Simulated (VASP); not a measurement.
# Hf6SiO16 (a cell with a defect) in VASP: single point with PBE

Aim: the single point of Hf6SiO16 (a cell with a defect) with PBE.

All numbers are computed with VASP 6.6.1; they aren't measurements. Logs are shortened: lines on timing, memory, paths and dates and some standing lists are left out, and cuts for length are marked.

## (1) The cell of the first run

The cell holds a defect, 23 atoms: a = 7.328 Å, b = 7.328 Å, c = 7.328 Å, α = 121.07°, β = 121.07°, γ = 88.16°.

## (2) Single point, PBE

INCAR reads:

```
PREC = Accurate
ENCUT = 520
EDIFF = 1E-6
ISMEAR = -1
SIGMA = 0.01
LREAL = False
LASPH = True
NELM = 120
ALGO = Normal
ISIF = 2
LWAVE = False
LCHARG = False
GGA = PE
NBANDS = 97
NELECT = 164.0
GGA_COMPAT = False
```

KPOINTS reads:

```
regular mesh
0
Gamma
  1 1 1
```

POSCAR reads:

```
Hf6SiO16
1.0
   -3.6047748000      3.6047748000      5.2647067900
    3.6047748000     -3.6047748000      5.2647067900
    3.6047748000      3.6047748000     -5.2647067900
Hf Si O
6 1 16
Direct
   -0.0225749499     -0.0224965692      0.5001961989
    0.4958310416     -0.0040756746      0.0002248264
   -0.0478450005     -0.0430402970     -0.0260017483
    0.0676280352      0.5002652202      0.5305846260
    0.4698607274      0.0373980710      0.4699070525
    0.4830782665      0.4784599520      0.0264460144
   -0.4751661962      0.5249452348     -0.4997807840
    0.1286148147      0.3144333590      0.6912971567
    0.1232911815      0.9376658622      0.3091840918
    0.4859613650      0.3236014986      0.2020423949
    0.6217031776      0.7842474204      0.7984101195
    0.4857243283      0.1498400221      0.8030053896
    0.4743694603      0.6952104822      0.3508041047
    0.8469863883      0.1830476286      0.1974670938
    0.8445504997      0.6238836586      0.6496449143
    0.2418762681      0.4549362413      0.3788317726
    0.1721058517      0.8415350332      0.6680910979
    0.5762332805      0.3633761479      0.6216182212
    0.6735806592      1.0043537763      0.3323636007
    0.2777653387     -0.0092534884      0.1168164767
    0.3740812616      0.6612680354      0.8836337216
    0.9040646099      0.0862286200      0.7815777399
    0.8047571707      0.6228222335      0.2188304172
```

Potentials or basis: VASP PAW PBE potentials, release 64 (Hf_pv, Si, O).

On the command line:

```bash
cat potpaw_PBE.64/Hf_pv/POTCAR potpaw_PBE.64/Si/POTCAR potpaw_PBE.64/O/POTCAR > POTCAR
mpirun -np 1 vasp_gam > vasp.out
```

OUTCAR:

```text
PREC = Accurate
   ENCUT = 520
   EDIFF = 1E-6
   ISMEAR = -1
   LREAL = False
   LASPH = True
   NELM = 120
   ISIF = 2
   GGA = PE
   NELECT = 164.0

 ion  position               nearest neighbor table
   1  0.977  0.978  0.500-  17 1.98  19 1.98   9 2.07   8 2.07  23 2.14  22 2.14   2 3.61   2 3.61
                             5 3.64   4 3.64   6 3.65   3 3.65   3 3.69   6 3.69   4 3.78   5 3.78
   2  0.496  0.996  0.000-  19 2.05  17 2.05  10 2.10  11 2.10  21 2.18  20 2.18  12 2.22  14 2.22
                             5 3.40   4 3.40   6 3.44   3 3.44   1 3.61   1 3.61
   3  0.952  0.957  0.974-  22 1.96  20 2.01  11 2.10  15 2.10  14 2.11   9 2.19   7 3.16   5 3.41
                             2 3.44   4 3.62   1 3.65   1 3.69   4 3.73
   4  0.068  0.500  0.531-  16 2.01  21 2.04  14 2.07   8 2.12  17 2.14  15 2.19  23 2.68   2 3.40
                             6 3.41   7 3.49   3 3.62   1 3.64   3 3.73   1 3.78
   5  0.470  0.037  0.470-  18 2.01  20 2.04  12 2.07   9 2.12  19 2.14  13 2.19  22 2.68   2 3.40
                             3 3.41   7 3.49   6 3.62   1 3.64   6 3.73   1 3.78
   6  0.483  0.478  0.026-  23 1.96  21 2.01  10 2.10  13 2.10  12 2.11   8 2.19   7 3.15   4 3.41
                             2 3.44   5 3.62   1 3.65   1 3.69   5 3.73
   7  0.525  0.525  0.500-  16 1.75  18 1.75  11 1.76  10 1.76  13 1.96  15 1.96   6 3.15   3 3.16
                             5 3.49   4 3.49
   8  0.129  0.314  0.691-   1 2.07   4 2.12   6 2.19
   9  0.123  0.938  0.309-   1 2.07   5 2.12   3 2.19
  10  0.486  0.324  0.202-   7 1.76   2 2.10   6 2.10
  11  0.622  0.784  0.798-   7 1.76   2 2.10   3 2.10
  12  0.486  0.150  0.803-   5 2.07   6 2.11   2 2.22
  13  0.474  0.695  0.351-   7 1.96   6 2.10   5 2.19
  14  0.847  0.183  0.197-   4 2.07   3 2.11   2 2.22
  15  0.845  0.624  0.650-   7 1.96   3 2.10   4 2.19
  16  0.242  0.455  0.379-   7 1.75   4 2.01
  17  0.172  0.842  0.668-   1 1.98   2 2.05   4 2.14
  18  0.576  0.363  0.622-   7 1.75   5 2.01
  19  0.674  0.004  0.332-   1 1.98   2 2.05   5 2.14
  20  0.278  0.991  0.117-   3 2.01   5 2.04   2 2.18
  21  0.374  0.661  0.884-   6 2.01   4 2.04   2 2.18
  22  0.904  0.086  0.782-   3 1.96   1 2.14   5 2.68
  23  0.805  0.623  0.219-   6 1.96   1 2.14   4 2.68

  LATTYP: Found a body centered tetragonal cell.
 ALAT       =     7.2095496000
 C/A-ratio  =     1.4604814675

  Lattice vectors:

 A1 = (  -3.6047748000,   3.6047748000,   5.2647067900)
 A2 = (   3.6047748000,  -3.6047748000,   5.2647067900)
 A3 = (   3.6047748000,   3.6047748000,  -5.2647067900)

Analysis of symmetry for initial positions (statically):
=====================================================================
 Subroutine PRICEL returns:
 Original cell was already a primitive cell.

 Routine SETGRP: Setting up the symmetry group for a
 body centered tetragonal supercell.

 Subroutine GETGRP returns: Found  1 space group operations
 (whereof  1 operations were pure point group operations)
 out of a pool of 16 trial point group operations.

The static configuration has the point symmetry C_1 .

Analysis of symmetry for dynamics (positions and initial velocities):
=====================================================================
 Subroutine PRICEL returns:
 Original cell was already a primitive cell.

 Routine SETGRP: Setting up the symmetry group for a
 body centered tetragonal supercell.

 Subroutine GETGRP returns: Found  1 space group operations
 (whereof  1 operations were pure point group operations)
 out of a pool of 16 trial point group operations.

The dynamic configuration has the point symmetry C_1 .

 Subroutine INISYM returns: Found  1 space group operations
 (whereof  1 operations are pure point group operations),
 and found     1 'primitive' translations

----------------------------------------------------------------------------------------

                                     Primitive cell

  volume of cell :     273.6469

  direct lattice vectors                    reciprocal lattice vectors
    -3.604774800  3.604774800  5.264706790     0.000000000  0.138704920  0.094972051
     3.604774800 -3.604774800  5.264706790     0.138704920  0.000000000  0.094972051
     3.604774800  3.604774800 -5.264706790     0.138704920  0.138704920  0.000000000

  length of vectors
     7.328433687  7.328433687  7.328433687     0.168103377  0.168103377  0.196158379

  position of ions in fractional coordinates (direct lattice)
     0.977425050  0.977503431  0.500196199
     0.495831042  0.995924325  0.000224826
     0.952155000  0.956959703  0.973998252
     0.067628035  0.500265220  0.530584626
     0.469860727  0.037398071  0.469907052
     0.483078267  0.478459952  0.026446014
[... 15 lines left out ...]
     0.904064610  0.086228620  0.781577740
     0.804757171  0.622822234  0.218830417

  ion indices of the primitive-cell ions
   primitive index   ion index
                 1           1
                 2           2
                 3           3
                 4           4
                 5           5
                 6           6
[... 15 lines left out ...]
                22          22
                23          23

----------------------------------------------------------------------------------------

 KPOINTS: regular mesh

Automatic generation of k-mesh.
 Grid dimensions read from file:
 generate k-points for:    1    1    1

 Generating k-lattice:

  Cartesian coordinates                     Fractional coordinates (reciprocal lattice)
     0.000000000  0.138704920  0.094972051     1.000000000 -0.000000000  0.000000000
     0.138704920  0.000000000  0.094972051    -0.000000000  1.000000000  0.000000000
     0.138704920  0.138704920  0.000000000     0.000000000  0.000000000  1.000000000

  Length of vectors
     0.168103377  0.168103377  0.196158379

  Shift w.r.t. Gamma in fractional coordinates (k-lattice)
     0.000000000  0.000000000  0.000000000

 Subroutine IBZKPT returns following result:
 ===========================================

 Found      1 irreducible k-points:

 Following reciprocal coordinates:
            Coordinates               Weight
  0.000000  0.000000  0.000000      1.000000
   k-points           NKPTS =      1   k-points in BZ     NKDIM =      1   number of bands    NBANDS=     97
   number of dos      NEDOS =    301   number of ions     NIONS =     23
   total plane-waves  NPLWV = 175616
   dimension x,y,z NGX =    56 NGY =   56 NGZ =   56
   dimension x,y,z NGXF=   112 NGYF=  112 NGZF=  112
   ions per type =               6   1  16
   NGX,Y,Z   is equivalent  to a cutoff of  12.70, 12.70, 12.70 a.u.
   NGXF,Y,Z  is equivalent  to a cutoff of  25.41, 25.41, 25.41 a.u.
 SYSTEM =  unknown system
   PREC   = accura    normal or accurate (medium, high low for compatibility)
   ISTART =      0    job   : 0-new  1-cont  2-samecut
   ICHARG =      2    charge: 1-file 2-atom 10-const
   ISPIN  =      1    spin polarized calculation?
   LNONCOLLINEAR =      F non collinear calculations
   LSORBIT =      F    spin-orbit coupling
   LASPH  =      T    aspherical Exc in radial PAW
   ENCUT  =  520.0 eV  38.22 Ry    6.18 a.u.  13.63 13.63 13.63*2*pi/ulx,y,z
   NELM   =    120;   NELMIN=  2; NELMDL= -5     # of ELM steps
   EDIFF  = 0.1E-05   stopping-criterion for ELM
   LREAL  =      F    real-space projection
   EDIFFG = 0.1E-04   stopping-criterion for IOM
   NSW    =      0    number of steps for IOM
   IBRION =     -1    ionic relax: 0-MD 1-quasi-New 2-CG
   NFREE  =      0    steps in history (QN), initial steepest desc. (CG)
   ISIF   =      2    stress and relaxation
   ISYM   =      2    0-nonsym 1-usesym 2-fastsym
   POTIM  = 0.5000    time-step for ionic-motion
   TEBEG  =    0.0;   TEEND  =   0.0 temperature during run
   PSTRESS=    0.0 pullay stress
   NELECT =     164.0000    total number of electrons
   NUPDOWN=      -1.0000    fix difference up-down
   EMIN   =  10.00;   EMAX   =-10.00  energy-range for DOS
   EFERMI =   0.00;   METHOD = LEGACY
   ISMEAR =    -1;   SIGMA  =   0.01  broadening in eV -4-tet -1-fermi 0-gaus
   EFERMI_NEDOS =   21; number of points for ismear=-14 and -15
   IALGO  =     38    algorithm
   IMIX   =      4    mixing-type and parameters
     AMIX     =   0.40;   BMIX     =  1.00
     AMIX_MAG =   1.60;   BMIX_MAG =  1.00
  volume/ion in A,a.u.               =      11.90        80.29
  Fermi-wavevector in a.u.,A,eV,Ry     =   1.380255  2.608304 25.920508  1.905104
  Thomas-Fermi vector in A             =   2.505149
   LORBIT       =      0    0 simple, 1 ext, 2 COOP (PROOUT), +10 PAW based schemes
   GGA     = PE    functional components
   LHFCALC =     F    Hartree Fock is set to
   AEXX    =    0.0000 exact exchange contribution
   IVDW    =     0    specifies the selected vdW correction
   LEPSILON=     F    determine dielectric tensor
   LRPA    =     F    only Hartree local field effects (RPA)
 non-spin polarized calculation
  energy-cutoff  :      520.00
  volume of cell :      273.65
 maximum number of plane-waves:      3684
 NGX is ok and might be reduce to    54
   NGX = 27   NGY = 27   NGZ = 27

 number of electron     164.0000000 magnetization

 Free energy of the ion-electron system (eV)
  ---------------------------------------------------
  ext. energy  EPLUGINS =         0.00000000
  ---------------------------------------------------
  free energy    TOTEN  =      -199.23404708 eV

  energy without entropy =     -199.23404708  energy(sigma->0) =     -199.23404708

 E-fermi :   2.9097     XC(G=0): -11.0046

 val. band max:        2.6383661892   @ k =   0.0000   0.0000   0.0000
 cond. band min:       7.2510251349   @ k =   0.0000   0.0000   0.0000
 fundamental gap:      4.6126589457
 Fermi energy:         2.9097390314

 k-point     1 :       0.0000    0.0000    0.0000
  band No.  band energies     occupation
      1     -27.2174      2.00000
      2     -27.1768      2.00000
      3     -27.1324      2.00000
      4     -27.1127      2.00000
      5     -27.0172      2.00000
      6     -27.0075      2.00000
[... 86 lines left out ...]
     93       8.4402      0.00000
     94       8.4644      0.00000
 [bands above 94 left out]

------------------------ aborting loop because EDIFF is reached ----------------------------------------

  FORCE on cell =-STRESS in cart. coord.  units (eV):
  Direction    XX          YY          ZZ          XY          YZ          ZX
  --------------------------------------------------------------------------------------
  -------------------------------------------------------------------------------------
  Total       38.7713167     43.1722158     35.8327570      2.1974886     -0.0026363     -0.0005238
  in kB      227.0025186    252.7693808    209.7975198     12.8660952     -0.0154352     -0.0030671
  external PRESSURE =     229.8564730 kB  Pullay stress =       0.0000000 kB

 VOLUME and BASIS-vectors are now :
 -----------------------------------------------------------------------------
  energy-cutoff  :      520.00
  volume of cell :      273.65
      direct lattice vectors                 reciprocal lattice vectors
    -3.604774800  3.604774800  5.264706790     0.000000000  0.138704920  0.094972051
     3.604774800 -3.604774800  5.264706790     0.138704920  0.000000000  0.094972051
     3.604774800  3.604774800 -5.264706790     0.138704920  0.138704920  0.000000000

 POSITION                                       TOTAL-FORCE (eV/Angst)
 -----------------------------------------------------------------------------------
      1.80338      1.80281      7.65874         0.000445      0.000317     -0.018617
      1.80353     -1.80191      7.85247        -0.000180     -0.000165     -0.043022
      3.52836      3.49372      4.92311         0.006034      0.026672     -0.026687
      3.47220      0.35308      0.19642        -0.002340      0.087748      0.055647
      0.13498      3.25284      0.19665         0.001716     -0.088098      0.055033
      0.07868      0.11198      4.92299        -0.005657     -0.026811     -0.026667
[... 15 lines left out ...]
     -0.13070      5.76553      1.09883        -0.101447      0.035702     -0.051507
      0.13300      1.44467      6.36371         0.101321     -0.036007     -0.051460
 -----------------------------------------------------------------------------------
    total drift:                                0.000016     -0.000157      0.000067

  FREE ENERGIE OF THE ION-ELECTRON SYSTEM (eV)
  ---------------------------------------------------
  free  energy   TOTEN  =      -199.2340470758 eV

  energy  without entropy=     -199.2340470758  energy(sigma->0) =     -199.23404708
```

Wall time 61 s (1 thread of Intel Xeon (Emerald Rapids), shared host); peak memory 0.41 GiB.

What came out:

```yaml
Free_energy: -199.2340 eV
Largest_force: 0.192 eV/Å
```

Forces in eV/Å, atoms in the order of the input:
```
Hf   0.000  0.000 -0.019
Hf   0.000  0.000 -0.043
Hf   0.006  0.027 -0.027
Hf  -0.002  0.088  0.056
Hf   0.002 -0.088  0.055
Hf  -0.006 -0.027 -0.027
Si   0.000  0.000  0.021
O   -0.043  0.023  0.022
O    0.043 -0.022  0.022
O   -0.159 -0.046  0.077
O    0.160  0.046  0.077
O    0.013 -0.024  0.014
O   -0.019 -0.072  0.101
O   -0.014  0.024  0.013
O    0.019  0.072  0.101
O    0.111 -0.036 -0.153
O    0.016  0.000  0.010
O   -0.111  0.037 -0.153
O   -0.016  0.000  0.010
O    0.030  0.025 -0.028
O   -0.030 -0.024 -0.029
O   -0.101  0.036 -0.052
O    0.101 -0.036 -0.051
```

Caveat: the k points lie up to 1.06 Å⁻¹ apart, too coarse for converged energies, forces and pressures; the cell carries a net charge on a neutralising background, which shifts energy and pressure; the cell is charged against a uniform background, so pressure and absolute levels hang on convention; spin-orbit coupling is left out, which moves the levels of the heavy elements.
